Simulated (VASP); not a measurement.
# Si7SnO15 (a cell with a defect) in VASP: notebook, part 2 of 2

VASP 6.6.1. The steps go on from the part before.

## (4) Single point, PBE

The input, INCAR:

```
SYSTEM = Si7SnO15
ALGO = Normal
EDIFF = 1E-6
ENCUT = 520
GGA = PE
GGA_COMPAT = .False.
ISIF = 2
ISMEAR = -1
LASPH = .True.
LCHARG = .False.
LREAL = .False.
LWAVE = .False.
NBANDS = 83
NELM = 120
PREC = Accurate
SIGMA = 0.01
```

The input, KPOINTS:

```
Automatic mesh
0
Gamma
  1 1 1
  0.25 0.25 0.25
```

The input, POSCAR:

```
Si7SnO15
1.0
    0.0000000000      5.0813926900      7.0944098900
    5.0813926900      0.0000000000      7.0944098900
    5.0813926900      5.0813926900      0.0000000000
Si Sn O
7 1 15
Direct
    0.2583876520      0.2415721833      0.4871872782
    0.7575299172      0.7466738383      0.9875524924
    0.1011668212      0.6541587215      0.1535867629
    0.5930425421      0.1553300614      0.6430252808
    0.3834232933      0.8750951936      0.3730600636
    0.8926634397      0.3597670144      0.8790492677
   -0.0128004997      0.0307420906      0.2750614744
    0.4192352817      0.5519207562      0.8372401355
    0.0562139199      0.2743411279      0.6667136758
    0.5585859403      0.7753241589      0.1708237366
    0.9900611222      0.8799086435      0.1903743147
    0.4584789041      0.1176345519      0.5863822833
    0.9478784498      0.6462131203      1.0947940287
    0.1839278561      0.8866857845      0.3878307497
    0.6928708487      0.3662568471      0.9188276560
    0.0101568389      0.1977709554      0.0765878838
    0.4671189234      0.7401308878      0.5885141141
    0.3142484224      0.1110041422      0.3318392154
    0.8335066090      0.5869677020      0.8559034649
    0.4381235725      0.3784308823      0.7065915390
    0.7717083324      0.1489946015      0.4386313078
    0.2048715541      0.4697636973      0.3465701806
    0.7077630430      0.9648098960      0.8321551404
```

Potentials or basis: VASP PAW PBE potentials, release 64 (Si, Sn_d, O).

Started as:

```console
cat potpaw_PBE.64/Si/POTCAR potpaw_PBE.64/Sn_d/POTCAR potpaw_PBE.64/O/POTCAR > POTCAR
mpirun -np 1 vasp_std > vasp.out
```

OUTCAR:

```text
SYSTEM = Si7SnO15
   EDIFF = 1E-6
   ENCUT = 520
   GGA = PE
   ISIF = 2
   ISMEAR = -1
   LASPH = .True.
   LREAL = .False.
   NELM = 120
   PREC = Accurate

 ion  position               nearest neighbor table
   1  0.258  0.242  0.487-  12 1.62   9 1.62  18 1.63  22 1.65   5 2.98   4 3.07   3 3.11   6 3.13

   2  0.758  0.747  0.988-  23 1.62  19 1.62  10 1.62  13 1.64   6 3.09   4 3.13   5 3.14
   3  0.101  0.654  0.154-  11 1.61  13 1.61  22 1.61   8 2.62   1 3.11   7 3.14
   4  0.593  0.155  0.643-  20 1.60  21 1.63  12 1.63  23 1.63   1 3.07   2 3.13   8 3.39
   5  0.383  0.875  0.373-  17 1.62  10 1.63  14 1.64  18 1.64   1 2.98   7 3.05   2 3.14   8 3.34

   6  0.893  0.360  0.879-  15 1.61   9 1.63  19 1.63  16 1.64   7 3.02   2 3.09   1 3.13   8 3.38

   7  0.987  0.031  0.275-  21 1.61  16 1.62  14 1.62  11 1.65   6 3.02   5 3.05   3 3.14
   8  0.419  0.552  0.837-  20 1.98  15 1.98  17 1.99   3 2.62   5 3.34   6 3.38   4 3.39
   9  0.056  0.274  0.667-   1 1.62   6 1.63
  10  0.559  0.775  0.171-   2 1.62   5 1.63
  11  0.990  0.880  0.190-   3 1.61   7 1.65
  12  0.458  0.118  0.586-   1 1.62   4 1.63
  13  0.948  0.646  0.095-   3 1.61   2 1.64
  14  0.184  0.887  0.388-   7 1.62   5 1.64
  15  0.693  0.366  0.919-   6 1.61   8 1.98
  16  0.010  0.198  0.077-   7 1.62   6 1.64
  17  0.467  0.740  0.589-   5 1.62   8 1.99
  18  0.314  0.111  0.332-   1 1.63   5 1.64
  19  0.834  0.587  0.856-   2 1.62   6 1.63
  20  0.438  0.378  0.707-   4 1.60   8 1.98
  21  0.772  0.149  0.439-   7 1.61   4 1.63
  22  0.205  0.470  0.347-   3 1.61   1 1.65
  23  0.708  0.965  0.832-   2 1.62   4 1.63

  LATTYP: Found a body centered tetragonal cell.
 ALAT       =     7.1861744579
 C/A-ratio  =     1.9744608015

  Lattice vectors:

 A1 = (  -5.0813926900,   0.0000000000,   7.0944098900)
 A2 = (   5.0813926900,   0.0000000000,   7.0944098900)
 A3 = (   0.0000000000,   5.0813926900,  -7.0944098900)

Analysis of symmetry for initial positions (statically):
=====================================================================
 Subroutine PRICEL returns:
 Original cell was already a primitive cell.

 Routine SETGRP: Setting up the symmetry group for a
 body centered tetragonal supercell.

 Subroutine GETGRP returns: Found  1 space group operations
 (whereof  1 operations were pure point group operations)
 out of a pool of 16 trial point group operations.

The static configuration has the point symmetry C_1 .

Analysis of symmetry for dynamics (positions and initial velocities):
=====================================================================
 Subroutine PRICEL returns:
 Original cell was already a primitive cell.

 Routine SETGRP: Setting up the symmetry group for a
 body centered tetragonal supercell.

 Subroutine GETGRP returns: Found  1 space group operations
 (whereof  1 operations were pure point group operations)
 out of a pool of 16 trial point group operations.

The dynamic configuration has the point symmetry C_1 .

 Subroutine INISYM returns: Found  1 space group operations
 (whereof  1 operations are pure point group operations),
 and found     1 'primitive' translations

----------------------------------------------------------------------------------------

[... 89 lines left out ...]
 Following reciprocal coordinates:
            Coordinates               Weight
  0.250000  0.250000  0.250000      2.000000
  0.250000 -0.000000  0.000000      2.000000
 -0.000000 -0.000000 -0.250000      2.000000
 -0.000000  0.250000  0.000000      2.000000
   k-points           NKPTS =      4   k-points in BZ     NKDIM =      4   number of bands    NBANDS=     83
   number of dos      NEDOS =    301   number of ions     NIONS =     23
   total plane-waves  NPLWV = 264600
   dimension x,y,z NGX =    70 NGY =   70 NGZ =   54
   dimension x,y,z NGXF=   140 NGYF=  140 NGZF=  108
   ions per type =               7   1  15
   NGX,Y,Z   is equivalent  to a cutoff of  13.34, 13.34, 12.49 a.u.
   NGXF,Y,Z  is equivalent  to a cutoff of  26.67, 26.67, 24.98 a.u.
 SYSTEM =  Si7SnO15
   PREC   = accura    normal or accurate (medium, high low for compatibility)
   ISTART =      0    job   : 0-new  1-cont  2-samecut
   ICHARG =      2    charge: 1-file 2-atom 10-const
   ISPIN  =      1    spin polarized calculation?
   LNONCOLLINEAR =      F non collinear calculations
   LSORBIT =      F    spin-orbit coupling
   LASPH  =      T    aspherical Exc in radial PAW
   ENCUT  =  520.0 eV  38.22 Ry    6.18 a.u.  16.23 16.23 13.36*2*pi/ulx,y,z
   NELM   =    120;   NELMIN=  2; NELMDL= -5     # of ELM steps
   EDIFF  = 0.1E-05   stopping-criterion for ELM
   LREAL  =      F    real-space projection
   EDIFFG = 0.1E-04   stopping-criterion for IOM
   NSW    =      0    number of steps for IOM
   IBRION =     -1    ionic relax: 0-MD 1-quasi-New 2-CG
   NFREE  =      0    steps in history (QN), initial steepest desc. (CG)
   ISIF   =      2    stress and relaxation
   ISYM   =      2    0-nonsym 1-usesym 2-fastsym
   POTIM  = 0.5000    time-step for ionic-motion
   TEBEG  =    0.0;   TEEND  =   0.0 temperature during run
   PSTRESS=    0.0 pullay stress
   NELECT =     132.0000    total number of electrons
   NUPDOWN=      -1.0000    fix difference up-down
   EMIN   =  10.00;   EMAX   =-10.00  energy-range for DOS
   EFERMI =   0.00;   METHOD = LEGACY
   ISMEAR =    -1;   SIGMA  =   0.01  broadening in eV -4-tet -1-fermi 0-gaus
   EFERMI_NEDOS =   21; number of points for ismear=-14 and -15
   IALGO  =     38    algorithm
   IMIX   =      4    mixing-type and parameters
     AMIX     =   0.40;   BMIX     =  1.00
     AMIX_MAG =   1.60;   BMIX_MAG =  1.00
  volume/ion in A,a.u.               =      15.93       107.49
  Fermi-wavevector in a.u.,A,eV,Ry     =   1.164919  2.201377 18.463584  1.357035
  Thomas-Fermi vector in A             =   2.301451
   LORBIT       =      0    0 simple, 1 ext, 2 COOP (PROOUT), +10 PAW based schemes
   GGA     = PE    functional components
   LHFCALC =     F    Hartree Fock is set to
   AEXX    =    0.0000 exact exchange contribution
   IVDW    =     0    specifies the selected vdW correction
   LEPSILON=     F    determine dielectric tensor
   LRPA    =     F    only Hartree local field effects (RPA)
 non-spin polarized calculation
  energy-cutoff  :      520.00
  volume of cell :      366.36
 maximum number of plane-waves:      9873
 NGX is ok and might be reduce to    70
   NGX = 33   NGY = 33   NGZ = 27

 number of electron     131.9999996 magnetization

 Free energy of the ion-electron system (eV)
  ---------------------------------------------------
  ext. energy  EPLUGINS =         0.00000000
  ---------------------------------------------------
  free energy    TOTEN  =      -175.49124651 eV

  energy without entropy =     -175.49124651  energy(sigma->0) =     -175.49124651

 E-fermi :   0.4069     XC(G=0):  -8.1666

 val. band max:        0.1225365939   @ k =   0.2500   0.2500   0.2500
 cond. band min:       5.0016613674   @ k =  -0.0000  -0.0000  -0.2500
 fundamental gap:      4.8791247735
 Fermi energy:         0.4069347272

 k-point     1 :       0.2500    0.2500    0.2500
  band No.  band energies     occupation
      1     -19.7839      2.00000
      2     -19.7791      2.00000
      3     -19.3080      2.00000
      4     -19.2841      2.00000
      5     -19.2584      2.00000
      6     -19.2343      2.00000
[... 313 lines left out ...]
     77       9.3055      0.00000
     78       9.3718      0.00000
 [bands above 78 left out]

------------------------ aborting loop because EDIFF is reached ----------------------------------------

  FORCE on cell =-STRESS in cart. coord.  units (eV):
  Direction    XX          YY          ZZ          XY          YZ          ZX
  --------------------------------------------------------------------------------------
  -------------------------------------------------------------------------------------
  Total        2.0852548      2.2773699      2.2771878     -0.2265350      0.5808706      0.9327844
  in kB        9.1192249      9.9593815      9.9585852     -0.9906814      2.5402602      4.0792475
  external PRESSURE =       9.6790639 kB  Pullay stress =       0.0000000 kB

 VOLUME and BASIS-vectors are now :
 -----------------------------------------------------------------------------
  energy-cutoff  :      520.00
  volume of cell :      366.36
      direct lattice vectors                 reciprocal lattice vectors
     0.000000000  5.081392690  7.094409890    -0.098398221  0.098398221  0.070478025
     5.081392690  0.000000000  7.094409890     0.098398221 -0.098398221  0.070478025
     5.081392690  5.081392690  0.000000000     0.098398221  0.098398221 -0.070478025

 POSITION                                       TOTAL-FORCE (eV/Angst)
 -----------------------------------------------------------------------------------
      3.70311      3.78856      3.54692         0.027907     -0.017748      0.025382
      8.81228      8.86745     10.67144        -0.008088      0.042070      0.012417
      4.10447      1.29450      5.35859        -0.073171     -0.006660      0.040987
      4.05676      6.28095      5.30926        -0.064643      0.017404     -0.016181
      6.34237      3.84399      8.92845        -0.038602      0.000065     -0.008183
      6.29491      9.00277      8.88526        -0.026569     -0.007922      0.029168
[... 15 lines left out ...]
      4.14811      2.80209      4.78614        -0.010558      0.037084     -0.037728
      9.13109      7.82493     11.86592        -0.004160     -0.029201      0.002062
 -----------------------------------------------------------------------------------
    total drift:                               -0.000234     -0.000421      0.000190

  FREE ENERGIE OF THE ION-ELECTRON SYSTEM (eV)
  ---------------------------------------------------
  free  energy   TOTEN  =      -175.4912465058 eV

  energy  without entropy=     -175.4912465058  energy(sigma->0) =     -175.49124651
```

It took 5.5 min on 1 thread of Intel Xeon (Emerald Rapids), shared host; peak memory 0.63 GiB.

Results:

| Item | Value |
| --- | --- |
| Free energy | -175.4912 eV |
| Pressure | 1.0 GPa |
| Largest force | 0.115 eV/Å |
| Band gap on the k mesh | 4.88 eV |

Forces on the atoms (eV/Å):
```
Si   0.028 -0.018  0.025
Si  -0.008  0.042  0.012
Si  -0.073 -0.007  0.041
Si  -0.065  0.017 -0.016
Si  -0.039  0.000 -0.008
Si  -0.027 -0.008  0.029
Si  -0.006 -0.009 -0.028
Sn   0.114 -0.003 -0.016
O    0.000 -0.010  0.003
O   -0.007  0.001 -0.002
O    0.014  0.028  0.022
O    0.018  0.005  0.024
O    0.018 -0.045 -0.038
O    0.004 -0.015  0.013
O    0.014 -0.005 -0.015
O   -0.010 -0.023 -0.001
O   -0.042 -0.010 -0.006
O   -0.016  0.022 -0.006
O   -0.016  0.020  0.002
O    0.111 -0.002  0.017
O    0.001  0.010 -0.016
O   -0.011  0.037 -0.038
O   -0.004 -0.029  0.002
```

Stress tensor (GPa, compression positive):
```
 0.91 -0.10  0.41
-0.10  1.00  0.25
 0.41  0.25  1.00
```

Levels at points of the mesh, in eV from the valence-band top:
```csv
k point,band 64,band 65,band 66,band 67,band 68,band 69
"(0.25, 0.25, 0.25)",-0.35,-0.24,0.00,5.01,5.66,5.94
```

Caveat: spin-orbit coupling is left out, which moves the levels of the heavy elements.
